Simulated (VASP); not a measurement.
A run of VASP 6.6.1:

Contents of INCAR:

```
SYSTEM = Al3BN2
PREC = Accurate ; ENCUT = 520
EDIFF = 1E-6 ; ISMEAR = 0
SIGMA = 0.1 ; LREAL = .FALSE.
LASPH = .TRUE. ; NELM = 150
ALGO = Normal ; ISIF = 2
LWAVE = .FALSE. ; LCHARG = .TRUE.
ISPIN = 2 ; MAGMOM = 0 0 0 0 1 1
LORBIT = 11 ; GGA = PE
LELF = .TRUE. ; LVHAR = .TRUE.
NBANDS = 24
```

KPOINTS

```
regular mesh
0
G
  6 6 4
  0 0 0
```

The input POSCAR:

```
Al3BN2
1.0
    5.6527816800      0.0000000000      0.0000000000
   -2.8263908400      4.8954525400      0.0000000000
    0.0000000000      0.0000000000      5.8982427100
Al B N
3 1 2
Direct
    0.5000000000      0.0000000000      0.5000000000
    0.0000000000      0.5000000000      0.5000000000
    0.5000000000      0.5000000000      0.5000000000
    0.0000000000      0.0000000000      0.5000000000
    0.3333333300      0.6666666700      0.0000000000
    0.6666666700      0.3333333300      0.0000000000
```

Potentials or basis: VASP PAW PBE potentials, release 64 (Al, B, N).

The run is started by

```bash
$ cat potpaw_PBE.64/Al/POTCAR potpaw_PBE.64/B/POTCAR potpaw_PBE.64/N/POTCAR > POTCAR
$ mpirun -np 1 vasp_std > vasp.out
```

Hardware: 1 thread of Intel(R) Xeon(R) Platinum 8488C (Sapphire Rapids) (shared host).

How long does it take, and how much memory?

Wall time 2.5 min on 1 thread of Intel(R) Xeon(R) Platinum 8488C (Sapphire Rapids), with other jobs on the host, peak memory 0.39 GiB. Counts: scf iterations 20, k points 21.
